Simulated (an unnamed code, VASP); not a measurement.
Two plane-wave programs on GaN

```
Ga N
1.0
     3.18313    0.00000   -0.00001
    -1.59157    2.75667    0.00000
    -0.00001    0.00000    5.18353
Ga N
2 2
Cartesian
  0.0000 1.8378 5.1789
  1.5916 0.9189 2.5872
  0.0000 1.8378 1.9484
  1.5915 0.9189 4.5402
```

Change from the starting cell: all atoms moved at random, sigma 0.15 Å a component; relaxed back.

Alike in both runs: functional r2SCAN; k mesh 12 × 12 × 4; occupations gaussian, width 0.05 eV; no spin polarisation.

The unnamed code relaxed the structure, and its values are those at the end. VASP's run is a single point on that final structure, the one shown.

```csv
,VASP,unnamed code
version,VASP 6.6.1,unnamed code
potentials or method,"VASP PAW PBE potentials, release 64 (Ga_d, N), cutoff 520 eV","scalar-relativistic, plane waves, PAW"
valence electrons in the cell,36,36
```

The unnamed code gave:

| Item | Value |
| --- | --- |
| gap on the k mesh at the Fermi level (eV) | 2.35 |
| least direct gap on the mesh (eV) | 2.35 |
| pressure (GPa) | 0.0 |

Q: Estimate VASP's values.

A: gap on the k mesh at the Fermi level (eV): 2.34; least direct gap on the mesh (eV): 2.34; pressure (GPa): 1.1.

VASP's potentials were made for PBE, not for r2SCAN. With one functional, cell and mesh, what is left measures potentials, basis and numerics.

Time and hardware:

|  | unnamed code | VASP |
| --- | --- | --- |
| wall time | 218 s | not given |
| run on | 1 thread | 1 core |
| processor | Intel Xeon 6975P-C (Granite Rapids) | Intel Xeon 6975P-C (Granite Rapids) |
| launch command | `dft run input.yaml --threads 1 --pin off --max-ram 2560MiB --backend cpu --events-out ev --progress --plain --runs-dir out` | `mpirun -np 1 vasp_std > vasp.out` |

Each time is that of a single run on a shared host, so it is rough. The unnamed code's time covers its whole relaxation, of 7 steps. The unnamed code was a development build.
